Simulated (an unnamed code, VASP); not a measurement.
WSe in VASP and in the unnamed code

```xyz
2
Lattice="0.0000 2.8530 2.8530 2.8530 0.0000 2.8530 2.8530 2.8530 0.0000" Properties=species:S:1:pos:R:3 pbc="T T T"
W     0.0000    0.0000    0.0000
Se    2.8530    2.8530    2.8530
```

Alike in both runs: task single point; functional r2SCAN; k mesh 12 × 12 × 12; occupations gaussian, width 0.1 eV; collinear spin; Hubbard terms W d U = 6.2 eV.

|  | VASP | unnamed code |
| --- | --- | --- |
| version | VASP 6.6.1 | unnamed code |
| potentials or method | VASP PAW PBE potentials, release 64 (W_sv, Se) | scalar-relativistic, plane waves, PAW |
| plane-wave cutoff (eV) | 550 | 500 |
| valence electrons in the cell | 20 | 30 |

|  | VASP | unnamed code | unnamed code less VASP |
| --- | --- | --- | --- |
| gap on the k mesh at the Fermi level (eV) | none | none | - |
| pressure (GPa) | -1.8 | 0.0 | +1.77 |
| net moment per atom (μB) | 1.99 | 2.00 | +0.005 |
| size of the moment on the site where the two differ most (μB) | 0.08 | 0.25 | +0.164 |

VASP's potentials were made for PBE, not for r2SCAN. Site moments also hang on the region over which each program counts them. The programs project onto different local orbitals, so the same U acts differently, and such runs can settle in different states. A gap of «none» marks a metal or a gap that the smearing closes. VASP's potentials hold 20 valence electrons a cell and the unnamed code's 30, so a difference there can come from the potentials and not from the codes. The unnamed code's warnings: filled band counts differ across k points, stability check not made.

Neither program's run includes spin-orbit coupling.

How long it took:

- unnamed code: 139 s of wall time on 1 thread of a virtual AMD Turin (Zen 5), started by `dft run input.yaml --threads 1 --pin off --max-ram 2560MiB --backend cpu --events-out ev --progress --plain --runs-dir out`.

Each run was timed once on a shared host, so it is rough. A time includes anything else that the run computed. The unnamed code was a development build. These times show the scale of the cost.
